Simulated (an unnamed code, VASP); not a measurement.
Ir: VASP beside the unnamed code

```xyz
1
Lattice="0.0000 1.9054 1.9054 1.9054 0.0000 1.9054 1.9054 1.9054 0.0000" Properties=species:S:1:pos:R:3 pbc="T T T"
Ir    0.0000    0.0000    0.0000
```

Alike in both runs: task single point; functional LDA; k mesh 18 × 18 × 18; occupations gaussian, width 0.1 eV; no spin polarisation.

|  | VASP | unnamed code |
| --- | --- | --- |
| version | VASP 6.6.1 | unnamed code |
| potentials or method | VASP PAW LDA potentials, release 64 (Ir), cutoff 520 eV | scalar-relativistic, plane waves, PAW |
| valence electrons in the cell | 9 | 17 |

|  | VASP | unnamed code | unnamed code less VASP |
| --- | --- | --- | --- |
| gap on the k mesh at the Fermi level (eV) | none | none | - |
| pressure (GPa) | 2.6 | 0.0 | -2.61 |

LDA's correlation is that of Perdew and Zunger in VASP and of Perdew and Wang (1992) in the unnamed code. A gap of «none» marks a metal or a gap that the smearing closes. VASP's potentials hold 9 valence electrons a cell and the unnamed code's 17, so a difference there can come from the potentials and not from the codes.

Neither program's run includes spin-orbit coupling.

Time and hardware:

- unnamed code: 2.1 s of wall time on 1 thread of an Intel Xeon 6975P-C (Granite Rapids), started by `dft run input.yaml --threads 1 --pin off --max-ram 2048MiB --backend cpu --events-out ev --progress --plain --runs-dir out`.

Each run was timed once on a shared host, so it is rough. A run may also have computed things that aren't shown. The unnamed code was a development build.
